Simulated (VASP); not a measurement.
Wanted: the native input for a VASP 6.6.1 run.

```yaml
Task: single point
Functional: PBE
Potentials_or_basis: VASP PAW PBE potentials, release 64 (Ra_sv, Se)
Cutoff: 500 eV
k_mesh: 4 × 4 × 4
Occupations: gaussian, width 0.05 eV
Spin: no spin polarisation
Dipole_correction: no
Further_INCAR_settings: ALGO = Normal; EDIFF = 1e-06; NBANDS = 15
```

The structure of RaSe lies in POSCAR:

```
RaSe
1.0
    5.0443037848      0.0000000000      0.0000000000
   -2.5221518924      4.3684952220      0.0000000000
    0.0000000000      0.0000000000      4.5063737281
Ra Se
1 1
Direct
    0.0000000000      0.0000000000      0.0000000000
    0.6666666667      0.3333333333      0.5000000000
```

One way to write it, as run:

INCAR

```
SYSTEM = RaSe
  ALGO = Normal
  EDIFF = 1E-6
  ENCUT = 500
  GGA = PE
  GGA_COMPAT = .FALSE.
  ISIF = 2
  ISMEAR = 0
  LASPH = .TRUE.
  LCHARG = .FALSE.
  LREAL = .FALSE.
  LWAVE = .FALSE.
  NBANDS = 15
  NELM = 120
  PREC = Accurate
  SIGMA = 0.05
```

KPOINTS

```
k-points
0
G
  4 4 4
  0 0 0
```

Potentials or basis: VASP PAW PBE potentials, release 64 (Ra_sv, Se).

Launch:

```console
$ cat potpaw_PBE.64/Ra_sv/POTCAR potpaw_PBE.64/Se/POTCAR > POTCAR
$ mpirun -np 1 vasp_std > vasp.out
```

Results of the run:

```
Pressure               : -4.2 GPa
Band gap on the k mesh : 1.25 eV
```

Caveat: the cell stands under tension; spin-orbit coupling is left out, which moves the levels of the heavy elements.

Run time: 31 s on 1 thread of Intel Xeon 8259CL (shared host), peak memory 0.24 GiB.
